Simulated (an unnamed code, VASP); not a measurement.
## One calculation of Zn, two programs

```xyz
2
Lattice="2.6648 0.0000 0.0000 -1.3324 2.3078 0.0000 0.0000 0.0000 4.9467" Properties=species:S:1:pos:R:3 pbc="T T T"
Zn    0.0000    1.5385    1.2367
Zn    1.3324    0.7693    3.7100
```

Alike in both runs: task relaxation of cell and atoms; functional PBE; k mesh 18 × 18 × 8; occupations gaussian, width 0.1 eV; no spin polarisation.

|  | VASP | unnamed code |
| --- | --- | --- |
| version | VASP 6.6.1 | unnamed code |
| potentials or method | VASP PAW PBE potentials, release 64 (Zn) | scalar-relativistic, plane waves, PAW |
| plane-wave cutoff (eV) | 600 | 420 |
| valence electrons in the cell | 24 | 24 |

VASP gave:

- gap on the k mesh at the Fermi level, each at its own relaxed structure (eV): none
- relaxed volume (Å³/atom): 15.40
- relaxed length of the cell vector where the two differ most in proportion (Å): 2.637

Question: Which values does the unnamed code return?

Answer: gap on the k mesh at the Fermi level, each at its own relaxed structure (eV): none; relaxed volume (Å³/atom): 15.34; relaxed length of the cell vector where the two differ most in proportion (Å): 2.632.

A gap of «none» marks a metal or a gap that the smearing closes.

How long it took:

- unnamed code: 16 s of wall time on 1 thread of an Intel Xeon 6975P-C (Granite Rapids), started by `dft run input.yaml --threads 1 --pin off --max-ram 2560MiB --backend cpu --events-out ev --progress --plain --runs-dir out`.

Each run was timed once on a host shared with other jobs, which can slow it. The unnamed code's time covers its whole relaxation, of 6 steps. The unnamed code was a development build. These times show the scale of the cost.
